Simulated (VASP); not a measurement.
Runs of VASP 6.6.1 on BeS3. The structure is that of space group Fm-3m (No. 225), or close to it. The cells are those of the table. 

```tsv
task	cell	k mesh	gap on the mesh (eV)	pressure (GPa)	relaxed volume (Å³/atom)
relaxation of cell and atoms	relaxed from a = 4.303 Å, angles 60.0°, 4 atoms	14 × 14 × 14	none	0.0	14.18
single point	a = 4.303 Å, angles 60.0°, 4 atoms	6 × 6 × 6	none	-0.2	-
relaxation of cell and atoms	relaxed from a = 4.852 Å, angles 60.0°, 4 atoms	4 × 4 × 4	none	0.1	14.15
single point	a = 4.314 Å, angles 60.0°, 4 atoms	14 × 14 × 14	none	-0.1	-
relaxation of cell and atoms	relaxed from a = 4.313 Å, angles 60.0°, 4 atoms	6 × 6 × 6	none	0.0	(a)
single point	a = 4.852 Å, angles 60.0°, 4 atoms	4 × 4 × 4	none	(b)	-
single point	a = 4.313 Å, angles 60.0°, 4 atoms	4 × 4 × 4	none	-0.1	-
```

Alike in all rows: level PBE; potentials or basis VASP PAW PBE potentials, release 64 (Be, S); no spin polarisation; cutoff (eV) 600; smearing gaussian 0.1 eV.

Q: Fill in the values left out.

A: (a) 14.05; (b) -14.2.

Caveats: some runs use coarse meshes; the volume moved by over 15 % at a fixed basis, so the end points are rough (at least some runs); semilocal functionals underestimate gaps, so a narrow gap can read as zero (at least some runs).

A gap of «none» marks levels without a gap at the run's occupations.

Wall-clock times with 4 atoms in the input: PBE single point (4 runs), 17 s to 3 min each; PBE cell relaxation (3 runs), 38 s to 3.1 min each. They ran on one MPI rank of Intel Xeon 8259CL. Launch command: `mpirun -np 1 vasp_std > vasp.out`. This isn't a like-for-like benchmark. The hosts were shared with other jobs.
